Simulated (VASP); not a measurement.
# Zn4Te3O (C2) in VASP: relaxation of cell and atoms with PBE

Aim: the relaxation of cell and atoms of Zn4Te3O with PBE.

Everything below comes from runs of VASP 6.6.1. Logs are shortened: lines on timing, memory, paths and dates and some standing lists are left out, and cuts for length are marked.

**1. The cell of the first run**

The structure is monoclinic, space group C2 (No. 5). The conventional cell has a = 6.073 Å, b = 6.117 Å, c = 11.243 Å, α = 90.00°, β = 90.56°, γ = 90.00°. Zn (site symmetry 1) has 1 O at 1.86 Å within 2.5 Å. Zn (site symmetry 1) has 4 Te at 2.65 to 2.69 Å within 3.5 Å. Within 3.4 Å of Te (site symmetry 1) lie 4 Zn at 2.62 to 2.69 Å. Te (site symmetry 2) has 4 Zn at 2.65 Å within 3.5 Å. Within 2.5 Å of O (site symmetry 2) lie 2 Zn at 1.86 Å.

**2. Relaxation of cell and atoms, PBE**

Input file INCAR:

```
PREC = Accurate
ENCUT = 600
EDIFF = 1E-6
ISMEAR = 0
SIGMA = 0.02
LREAL = False
LASPH = True
NELM = 60
ALGO = Normal
ISIF = 3
LWAVE = False
LCHARG = False
GGA = PE
IBRION = 2
NSW = 100
EDIFFG = -0.01
KPAR = 4
```

Input file KPOINTS:

```
regular mesh
0
Gamma
  6 6 4
```

Input file POSCAR:

```
Zn4Te3O
1.0
    3.0367106526     -3.0585506461      0.0000000000
    3.0367106526      3.0585506461      0.0000000000
   -0.1098532112      0.0000000000     11.2427710328
Zn Te O
4 3 1
Direct
    0.9897901647      0.3722876069      0.5997299023
    0.6277123931      0.0102098353      0.4002700977
    0.4846180577      0.0304678906      0.8624073760
    0.9695321094      0.5153819423      0.1375926240
    0.4876708136      0.5216101235      0.7220998249
    0.4783898765      0.5123291864      0.2779001751
    0.9868940693      0.0131059307      0.0000000000
    0.9725417953      0.0274582047      0.5000000000
```

Potentials or basis: VASP PAW PBE potentials, release 64 (Zn, Te, O).

On the command line:

```
> cat potpaw_PBE.64/Zn/POTCAR potpaw_PBE.64/Te/POTCAR potpaw_PBE.64/O/POTCAR > POTCAR
> mpirun -np 4 vasp_std > vasp.out
```

OUTCAR:

```text
PREC = Accurate
   ENCUT = 600
   EDIFF = 1E-6
   ISMEAR = 0
   LREAL = False
   LASPH = True
   NELM = 60
   ISIF = 3
   GGA = PE
   IBRION = 2
   NSW = 100
   EDIFFG = -0.01

 ion  position               nearest neighbor table
   1  0.990  0.372  0.600-   8 1.86   5 2.62   5 2.65
   2  0.628  0.010  0.400-   8 1.86   6 2.62   6 2.65
   3  0.485  0.030  0.862-   5 2.65   7 2.65   7 2.65   5 2.69
   4  0.970  0.515  0.138-   6 2.65   7 2.65   7 2.65   6 2.69
   5  0.488  0.522  0.722-   1 2.62   3 2.65   1 2.65   3 2.69
   6  0.478  0.512  0.278-   2 2.62   4 2.65   2 2.65   4 2.69
   7  0.987  0.013  0.000-   4 2.65   3 2.65   4 2.65   3 2.65
   8  0.973  0.027  0.500-   1 1.86   2 1.86

  LATTYP: Found a base centered monoclinic cell.
 ALAT       =     6.0734213052
 B/A-ratio  =     1.0071919903
 C/A-ratio  =     1.8512313148
 COS(beta)  =    -0.0097705421

  Lattice vectors:

 A1 = (   3.0367106526,  -3.0585506461,   0.0000000000)
 A2 = (   3.0367106526,   3.0585506461,   0.0000000000)
 A3 = (  -0.1098532112,   0.0000000000,  11.2427710328)

Analysis of symmetry for initial positions (statically):
=====================================================================
 Subroutine PRICEL returns:
 Original cell was already a primitive cell.

 Routine SETGRP: Setting up the symmetry group for a
 base centered monoclinic supercell.

 Subroutine GETGRP returns: Found  2 space group operations
 (whereof  2 operations were pure point group operations)
 out of a pool of  4 trial point group operations.

The static configuration has the point symmetry C_2 .

Analysis of symmetry for dynamics (positions and initial velocities):
=====================================================================
 Subroutine PRICEL returns:
 Original cell was already a primitive cell.

 Routine SETGRP: Setting up the symmetry group for a
 base centered monoclinic supercell.

 Subroutine GETGRP returns: Found  2 space group operations
 (whereof  2 operations were pure point group operations)
 out of a pool of  4 trial point group operations.

The dynamic configuration has the point symmetry C_2 .

 Subroutine INISYM returns: Found  2 space group operations
 (whereof  2 operations are pure point group operations),
 and found     1 'primitive' translations

[... 127 lines left out ...]
  volume/ion in A,a.u.               =      26.11       176.17
  Fermi-wavevector in a.u.,A,eV,Ry     =   1.147920  2.169254 17.928664  1.317720
  Thomas-Fermi vector in A             =   2.284597
   LORBIT       =      0    0 simple, 1 ext, 2 COOP (PROOUT), +10 PAW based schemes
   GGA     = PE    functional components
   LHFCALC =     F    Hartree Fock is set to
   AEXX    =    0.0000 exact exchange contribution
   IVDW    =     0    specifies the selected vdW correction
   LEPSILON=     F    determine dielectric tensor
   LRPA    =     F    only Hartree local field effects (RPA)
 conjugate gradient relaxation of ions
 non-spin polarized calculation
 Gauss-broadening in eV      SIGMA  =   0.02
  energy-cutoff  :      600.00
  volume of cell :      208.84
 maximum number of plane-waves:      6994
 NGX is ok and might be reduce to    36

--------------------------------------- Ionic step        1  -------------------------------------------

 number of electron      72.0000004 magnetization

 Free energy of the ion-electron system (eV)
  ---------------------------------------------------
  ext. energy  EPLUGINS =         0.00000000
  ---------------------------------------------------
  free energy    TOTEN  =       -23.12667394 eV

  energy without entropy =      -23.12667394  energy(sigma->0) =      -23.12667394

------------------------ aborting loop because EDIFF is reached ----------------------------------------

  FORCE on cell =-STRESS in cart. coord.  units (eV):
  Direction    XX          YY          ZZ          XY          YZ          ZX
  --------------------------------------------------------------------------------------
  -------------------------------------------------------------------------------------
  Total        0.0859932      0.0336522      0.4698485      0.0000000      0.0000000      0.1501452
  in kB        0.6597084      0.2581676      3.6045079      0.0000000      0.0000000      1.1518595
  external PRESSURE =       1.5074613 kB  Pullay stress =       0.0000000 kB
[... 107 lines left out ...]
  FREE ENERGIE OF THE ION-ELECTRON SYSTEM (eV)
  ---------------------------------------------------
  free  energy   TOTEN  =       -23.1286248017 eV

  energy  without entropy=      -23.1286248017  energy(sigma->0) =      -23.12862480

[... ionic steps 4 to 23 ...]

--------------------------------------- Ionic step       24  -------------------------------------------

 number of electron      72.0000011 magnetization

------------------------ aborting loop because EDIFF is reached ----------------------------------------
[... 79 lines left out ...]
--------------------------------------- Ionic step       26  -------------------------------------------

 number of electron      72.0000013 magnetization

 Free energy of the ion-electron system (eV)
  ---------------------------------------------------
  ext. energy  EPLUGINS =         0.00000000
  ---------------------------------------------------
  free energy    TOTEN  =       -23.13221574 eV

  energy without entropy =      -23.13221574  energy(sigma->0) =      -23.13221574

 E-fermi :   2.4166     XC(G=0):  -8.9158

 val. band max:        2.3206350959   @ k =   0.0000   0.0000   0.0000
 cond. band min:       3.3562708762   @ k =   0.0000   0.0000   0.0000
 fundamental gap:      1.0356357803
 Fermi energy:         2.4165865263

 k-point     1 :       0.0000    0.0000    0.0000
  band No.  band energies     occupation
      1     -14.4527      2.00000
      2      -9.0927      2.00000
      3      -8.7016      2.00000
      4      -8.3313      2.00000
      5      -4.4023      2.00000
      6      -4.3857      2.00000
[... 1093 lines left out ...]
     42       6.7915      0.00000
     43       7.0803      0.00000

 [... further k-points ...]

------------------------ aborting loop because EDIFF is reached ----------------------------------------

  FORCE on cell =-STRESS in cart. coord.  units (eV):
  Direction    XX          YY          ZZ          XY          YZ          ZX
  --------------------------------------------------------------------------------------
  -------------------------------------------------------------------------------------
  Total       -0.0365716     -0.0232925     -0.0306716      0.0000000      0.0000000     -0.0087301
  in kB       -0.2827531     -0.1800857     -0.2371368      0.0000000      0.0000000     -0.0674964
  external PRESSURE =      -0.2333252 kB  Pullay stress =       0.0000000 kB
[... 23 lines left out ...]
  FREE ENERGIE OF THE ION-ELECTRON SYSTEM (eV)
  ---------------------------------------------------
  free  energy   TOTEN  =       -23.1322157403 eV

  energy  without entropy=      -23.1322157403  energy(sigma->0) =      -23.13221574

 reached required accuracy - stopping structural energy minimisation
```

CONTCAR:

```text
Zn4Te3O
   1.00000000000000
     3.0235681467088984   -3.0390434824982155    0.0086366938864408
     3.0235681467088984    3.0390434824982155    0.0086366938864408
    -0.0770725579159522    0.0000000000000000   11.2759252407674619
  Zn              Te              O
     4     3     1
Direct
     0.9929418856414099    0.3811062544749748    0.5958342694104168
     0.6188937455250251    0.0070581143585902    0.4041657305895830
     0.4852123960971776    0.0296047251795027    0.8605089608577530
     0.9703952748204976    0.5147876039028221    0.1394910391422473
     0.4898599530510006    0.5236385942227305    0.7199435602872746
     0.4763614057772696    0.5101400469489997    0.2800564397127251
     0.9861744914696068    0.0138255085303932    1.0000000000000000
     0.9773101272180084    0.0226898727819917    0.5000000000000000

  0.00000000E+00  0.00000000E+00  0.00000000E+00
  0.00000000E+00  0.00000000E+00  0.00000000E+00
  0.00000000E+00  0.00000000E+00  0.00000000E+00
  0.00000000E+00  0.00000000E+00  0.00000000E+00
  0.00000000E+00  0.00000000E+00  0.00000000E+00
  0.00000000E+00  0.00000000E+00  0.00000000E+00
  0.00000000E+00  0.00000000E+00  0.00000000E+00
  0.00000000E+00  0.00000000E+00  0.00000000E+00
```

Run time: 24 min. Hardware: 4 MPI ranks of Oxide Virtual Turin-like, shared host; peak memory 0.65 GiB.

What came out:

```yaml
Free_energy: -23.1322 eV
Relaxed_volume: 25.90 Å³/atom
Relaxed_cell: a = 4.287 Å, b = 4.287 Å, c = 11.276 Å, α = 90.16°, β = 90.16°, γ = 90.29°
Space_group_after_relaxing_to_0.1_Å: C2 (No. 5)
Energy_gained_by_relaxing: 0.7 meV/atom
Ionic_steps: 26
Pressure_after_relaxing: 0.0 GPa
Largest_force_after_relaxing: 0.010 eV/Å
Band_gap_on_the_k_mesh: 1.04 eV
```

Forces on the atoms (eV/Å):
```
Zn   0.000 -0.005 -0.003
Zn   0.000 -0.005  0.003
Zn   0.004  0.006  0.006
Zn  -0.004  0.006 -0.006
Te   0.003 -0.001  0.001
Te  -0.003 -0.001 -0.001
Te   0.000 -0.005  0.000
O    0.000  0.004  0.000
```

Step by step:
```tsv
step	energy change (eV)	largest force (eV/Å)	pressure (GPa)	volume (Å³)
1	0.0000	0.1541	0.15	208.84
2	-0.0018	0.0614	-0.16	209.59
3	-0.0020	0.0398	-0.11	209.45
4	-0.0028	0.0419	-0.04	209.12
5	-0.0035	0.0563	0.06	208.57
6	-0.0039	0.0328	0.01	208.77
7	-0.0041	0.0251	-0.03	208.93
8	-0.0043	0.0220	-0.01	208.78
9	-0.0044	0.0220	0.01	208.65
10	-0.0044	0.0325	0.04	208.38
11	-0.0044	0.0264	0.02	208.54
12	-0.0046	0.0174	-0.01	208.53
13	-0.0046	0.0273	-0.04	208.51
14	-0.0047	0.0231	-0.04	208.41
15	-0.0050	0.0156	-0.02	208.10
16	-0.0050	0.0239	0.01	207.47
17	-0.0051	0.0181	0.02	207.68
18	-0.0052	0.0209	0.00	207.60
19	-0.0052	0.0256	-0.02	207.54
20	-0.0053	0.0126	0.01	207.40
21	-0.0053	0.0180	0.04	207.24
22	-0.0054	0.0121	0.01	207.30
23	-0.0054	0.0152	-0.01	207.33
24	-0.0055	0.0134	0.00	207.30
25	-0.0055	0.0108	0.01	207.20
26	-0.0055	0.0097	-0.02	207.23
```

Final structure:
```xyz
8
Lattice="3.0236 -3.0390 0.0086 3.0236 3.0390 0.0086 -0.0771 0.0000 11.2759" Properties=species:S:1:pos:R:3 pbc="T T T"
Zn    4.1086   -1.8594    6.7305
Zn    1.8615   -1.8594    4.5627
Zn    1.4903   -1.3846    9.7075
Zn    4.4798   -1.3846    1.5857
Te    3.0089    0.1027    8.1268
Te    2.9612    0.1027    3.1664
Te    2.9465   -2.9550   11.2846
O     2.9850   -2.9011    5.6466
```

Caveat: spin-orbit coupling is left out, which moves the levels of the heavy elements. A k mesh can miss the band edges.
